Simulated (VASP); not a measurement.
# Yb (Im-3m) in VASP: notebook, part 2 of 2

VASP 6.6.1. Earlier steps stand in the parts before.

## (3) Single point, r2SCAN (29.83 Å³/atom)

This run uses another cell than the first one, of 29.83 Å³/atom.

Contents of POSCAR:

```
Yb
1.0
   -1.9536234387      1.9536234387      1.9536234387
    1.9536234387     -1.9536234387      1.9536234387
    1.9536234387      1.9536234387     -1.9536234387
Yb
1
Direct
    0.0000000000      0.0000000000      0.0000000000
```

Contents of INCAR.step1:

```
PREC = Accurate ; ENCUT = 520
ISMEAR = -1 ; SIGMA = 0.1
LREAL = F ; LASPH = T
NELM = 60 ; NBANDS = 18
GGA = PE ; ALGO = Normal
EDIFF = 1E-4 ; LWAVE = T
LCHARG = F
```

Contents of INCAR.step2:

```
PREC = Accurate ; ENCUT = 520
EDIFF = 1E-7 ; ISMEAR = -1
SIGMA = 0.1 ; LREAL = F
LASPH = T ; NELM = 60
ALGO = Normal ; ISIF = 2
LWAVE = F ; LCHARG = T
METAGGA = R2SCAN ; LMIXTAU = T
LELF = T ; LVHAR = T
NBANDS = 18 ; ISTART = 1
```

Contents of KPOINTS:

```
Automatic mesh
0
Gamma
  12 12 12
```

Potentials or basis: VASP PAW PBE potentials, release 64 (Yb).

The run is started by

```sh
$ cat potpaw_PBE.64/Yb/POTCAR > POTCAR
$ cp INCAR.step1 INCAR
$ mpirun -np 1 vasp_std > vasp.out
$ cp INCAR.step2 INCAR
$ mpirun -np 1 vasp_std > vasp.out
```

It took 2 min on 1 thread of Intel Xeon 6975P-C (Granite Rapids), shared host; peak memory 0.2 GiB.

The run converged. Its results:

| Property | Result |
| --- | --- |
| Free energy | -35.5543 eV |
| Pressure | 3.3 GPa |
| Band gap on the k mesh | zero (bands 12 and 13 overlap by 0.90 eV) |

Levels at points of the mesh, in eV from the Fermi level:
```
           k point  band 8  band 9  band 10  band 11  band 12  band 13  band 14  band 15  band 16  band 17
(0.00, 0.00, 0.00)   -0.61   -0.47    -0.47    -0.47    -0.45     3.45     3.45     3.45     5.62     5.62
(0.50, 0.00, 0.00)   -0.60   -0.48    -0.46    -0.46    -0.46     1.04     1.40     5.55     6.62     8.90
(0.50, 0.50, 0.50)   -0.58   -0.58    -0.58    -0.41    -0.41    -0.41     6.77     6.77     6.77     8.12
```

Caveat: the cell stands under pressure; the PAW data sets were made with another functional, which shifts forces and pressure a little; spin-orbit coupling is left out, which moves the levels of the heavy elements. Spin polarisation is off, so any magnetic state and its effect on volume and gap are missing.

## (4) Single point, r2SCAN (31.18 Å³/atom)

This run uses another cell than the first one, of 31.18 Å³/atom.

Contents of POSCAR:

```
Yb
1.0
   -1.9827862970      1.9827862970      1.9827862970
    1.9827862970     -1.9827862970      1.9827862970
    1.9827862970      1.9827862970     -1.9827862970
Yb
1
Direct
    0.0000000000      0.0000000000      0.0000000000
```

Contents of INCAR.step1:

```
SYSTEM = Yb
ALGO     = Normal         ! electronic algorithm
EDIFF    = 1E-4           ! SCF threshold, eV
ENCUT    = 520            ! plane-wave cutoff, eV
GGA      = PE             ! functional
ISMEAR   = -1             ! smearing method
LASPH    = .True.         ! aspherical terms in the spheres
LCHARG   = .False.        ! write CHGCAR
LREAL    = .False.        ! projectors in reciprocal space
LWAVE    = .True.         ! write WAVECAR
NBANDS   = 18             ! bands
NELM     = 60             ! most SCF steps
PREC     = Accurate       ! precision mode
SIGMA    = 0.1            ! smearing width, eV
```

Contents of INCAR.step2:

```
SYSTEM = Yb
ALGO     = Normal         ! electronic algorithm
EDIFF    = 1E-6           ! SCF threshold, eV
ENCUT    = 520            ! plane-wave cutoff, eV
ISIF     = 2              ! what is computed and relaxed
ISMEAR   = -1             ! smearing method
ISTART   = 1            
LASPH    = .True.         ! aspherical terms in the spheres
LCHARG   = .False.        ! write CHGCAR
LMIXTAU  = .True.       
LREAL    = .False.        ! projectors in reciprocal space
LWAVE    = .False.        ! write WAVECAR
METAGGA  = R2SCAN         ! meta-GGA
NBANDS   = 18             ! bands
NELM     = 60             ! most SCF steps
PREC     = Accurate       ! precision mode
SIGMA    = 0.1            ! smearing width, eV
```

Contents of KPOINTS:

```
k-points
0
Gamma
  12 12 12
  0 0 0
```

The run is started by

```sh
$ cat potpaw_PBE.64/Yb/POTCAR > POTCAR
$ cp INCAR.step1 INCAR
$ mpirun -np 1 vasp_std > vasp.out
$ cp INCAR.step2 INCAR
$ mpirun -np 1 vasp_std > vasp.out
```

Wall time 1.7 min (1 thread of Intel Xeon 6975P-C (Granite Rapids), shared host); peak memory 0.2 GiB.

It converged, with:

| Quantity | Value |
| --- | --- |
| Free energy | -35.5766 eV |
| Pressure | 1.3 GPa |
| Band gap on the k mesh | zero (bands 12 and 13 overlap by 0.87 eV) |

Levels at points of the mesh, in eV from the Fermi level:
| k point | band 8 | band 9 | band 10 | band 11 | band 12 | band 13 | band 14 | band 15 | band 16 | band 17 |
| --- | --- | --- | --- | --- | --- | --- | --- | --- | --- | --- |
| (0.00, 0.00, 0.00) | -0.59 | -0.47 | -0.47 | -0.47 | -0.45 | 3.40 | 3.40 | 3.40 | 5.49 | 5.49 |
| (0.50, 0.00, 0.00) | -0.59 | -0.48 | -0.46 | -0.46 | -0.46 | 0.88 | 1.43 | 5.38 | 6.43 | 8.59 |
| (0.50, 0.50, 0.50) | -0.57 | -0.57 | -0.57 | -0.41 | -0.41 | -0.41 | 6.43 | 6.43 | 6.43 | 7.86 |

Caveat: the PAW data sets were made with another functional, which shifts forces and pressure a little; spin-orbit coupling is left out, which moves the levels of the heavy elements. Spin polarisation is off, so any magnetic state and its effect on volume and gap are missing.

## (5) Single point, r2SCAN (32.54 Å³/atom)

This run uses another cell than the first one, of 32.54 Å³/atom.

Contents of POSCAR:

```
Yb
1.0
   -2.0111156430      2.0111156430      2.0111156430
    2.0111156430     -2.0111156430      2.0111156430
    2.0111156430      2.0111156430     -2.0111156430
Yb
1
Direct
    0.0000000000      0.0000000000      0.0000000000
```

Contents of INCAR.step1:

```
SYSTEM = Yb
PREC     = Accurate       ! precision mode
ENCUT    = 520            ! plane-wave cutoff, eV
ISMEAR   = -1             ! smearing method
SIGMA    = 0.1            ! smearing width, eV
LREAL    = .FALSE.        ! projectors in reciprocal space
LASPH    = .TRUE.         ! aspherical terms in the spheres
NELM     = 100            ! most SCF steps
NBANDS   = 18             ! bands
GGA      = PE             ! functional
ALGO     = Normal         ! electronic algorithm
EDIFF    = 1E-4           ! SCF threshold, eV
LWAVE    = .TRUE.         ! write WAVECAR
LCHARG   = .FALSE.        ! write CHGCAR
```

Contents of INCAR.step2:

```
SYSTEM = Yb
PREC     = Accurate       ! precision mode
ENCUT    = 520            ! plane-wave cutoff, eV
EDIFF    = 1E-7           ! SCF threshold, eV
ISMEAR   = -1             ! smearing method
SIGMA    = 0.1            ! smearing width, eV
LREAL    = .FALSE.        ! projectors in reciprocal space
LASPH    = .TRUE.         ! aspherical terms in the spheres
NELM     = 100            ! most SCF steps
ALGO     = Normal         ! electronic algorithm
ISIF     = 2              ! what is computed and relaxed
LWAVE    = .FALSE.        ! write WAVECAR
LCHARG   = .FALSE.        ! write CHGCAR
METAGGA  = R2SCAN         ! meta-GGA
LMIXTAU  = .TRUE.       
NBANDS   = 18             ! bands
ISTART   = 1
```

Contents of KPOINTS:

```
regular mesh
0
G
  12 12 12
  0 0 0
```

The run is started by

```sh
$ cat potpaw_PBE.64/Yb/POTCAR > POTCAR
$ cp INCAR.step1 INCAR
$ mpirun -np 1 vasp_std > vasp.out
$ cp INCAR.step2 INCAR
$ mpirun -np 1 vasp_std > vasp.out
```

Run time: 2.2 min. Hardware: 1 thread of Intel Xeon 6975P-C (Granite Rapids), shared host; peak memory 0.2 GiB.

It converged, with:

* Free energy: -35.5882 eV
* Pressure: 0.7 GPa
* Band gap on the k mesh: zero (bands 12 and 13 overlap by 0.84 eV)

Levels at points of the mesh, in eV from the Fermi level:
| k point | band 8 | band 9 | band 10 | band 11 | band 12 | band 13 | band 14 | band 15 | band 16 | band 17 |
| --- | --- | --- | --- | --- | --- | --- | --- | --- | --- | --- |
| (0.00, 0.00, 0.00) | -0.58 | -0.47 | -0.47 | -0.47 | -0.45 | 3.35 | 3.35 | 3.35 | 5.37 | 5.37 |
| (0.50, 0.00, 0.00) | -0.58 | -0.48 | -0.46 | -0.46 | -0.45 | 0.74 | 1.45 | 5.23 | 6.26 | 8.32 |
| (0.50, 0.50, 0.50) | -0.56 | -0.56 | -0.56 | -0.41 | -0.41 | -0.41 | 6.12 | 6.12 | 6.12 | 7.62 |

Caveat: the PAW data sets were made with another functional, which shifts forces and pressure a little; spin-orbit coupling is left out, which moves the levels of the heavy elements.

## (6) Single point, r2SCAN (33.89 Å³/atom)

Contents of POSCAR:

```
Yb
1.0
   -2.0386685962      2.0386685962      2.0386685962
    2.0386685962     -2.0386685962      2.0386685962
    2.0386685962      2.0386685962     -2.0386685962
Yb
1
Direct
    0.0000000000      0.0000000000      0.0000000000
```

Contents of INCAR.step1:

```
ALGO = Normal
EDIFF = 1E-4
ENCUT = 520
GGA = PE
ISMEAR = -1
LASPH = True
LCHARG = False
LREAL = False
LWAVE = True
NBANDS = 18
NELM = 80
PREC = Accurate
SIGMA = 0.1
```

Contents of INCAR.step2:

```
ALGO = Normal
EDIFF = 1E-6
ENCUT = 520
ISIF = 2
ISMEAR = -1
ISTART = 1
LASPH = True
LCHARG = False
LMIXTAU = True
LREAL = False
LWAVE = False
METAGGA = R2SCAN
NBANDS = 18
NELM = 80
PREC = Accurate
SIGMA = 0.1
```

Contents of KPOINTS:

```
k-points
0
Gamma
  12 12 12
```

Potentials or basis: VASP PAW PBE potentials, release 64 (Yb).

The run is started by

```sh
$ cat potpaw_PBE.64/Yb/POTCAR > POTCAR
$ cp INCAR.step1 INCAR
$ mpirun -np 1 vasp_std > vasp.out
$ cp INCAR.step2 INCAR
$ mpirun -np 1 vasp_std > vasp.out
```

Wall time 2 min (1 thread of Intel Xeon 6975P-C (Granite Rapids), shared host); peak memory 0.21 GiB.

It converged, with:

```
Free energy            : -35.5911 eV
Pressure               : 0.0 GPa
Band gap on the k mesh : zero (bands 12 and 13 overlap by 0.82 eV)
```

Levels at points of the mesh, in eV from the Fermi level:
| k point | band 10 | band 11 | band 12 | band 13 | band 14 | band 15 |
| --- | --- | --- | --- | --- | --- | --- |
| (0.00, 0.00, 0.00) | -0.46 | -0.46 | -0.45 | 3.30 | 3.30 | 3.30 |
| (0.50, 0.00, 0.00) | -0.46 | -0.46 | -0.45 | 0.61 | 1.47 | 5.09 |
| (0.50, 0.50, 0.50) | -0.56 | -0.41 | -0.41 | -0.41 | 5.84 | 5.84 |

Caveat: the PAW data sets were made with another functional, which shifts forces and pressure a little; spin-orbit coupling is left out, which moves the levels of the heavy elements.

## (7) The runs side by side

```csv
cell,k mesh,gap on the mesh (eV),pressure (GPa)
"a = 3.531 Å, angles 109.5°, 1 atom",10 × 10 × 10,none,-0.3
"a = 3.384 Å, angles 109.5°, 1 atom",12 × 12 × 12,none,3.3
"a = 3.434 Å, angles 109.5°, 1 atom",12 × 12 × 12,none,1.3
"a = 3.483 Å, angles 109.5°, 1 atom",12 × 12 × 12,none,0.7
"a = 3.531 Å, angles 109.5°, 1 atom",12 × 12 × 12,none,0.0
```

Alike in all rows: task single point; level r2SCAN; potentials or basis VASP PAW PBE potentials, release 64 (Yb); no spin polarisation; cutoff (eV) 520; smearing fermi-dirac 0.1 eV.

Caveats: the PAW data sets were made with another functional, which shifts forces and pressure a little; spin-orbit coupling is left out, which moves the levels of the heavy elements; the cell stands under pressure (at least some runs).

Absolute energies hang on the potentials; compare differences alone.
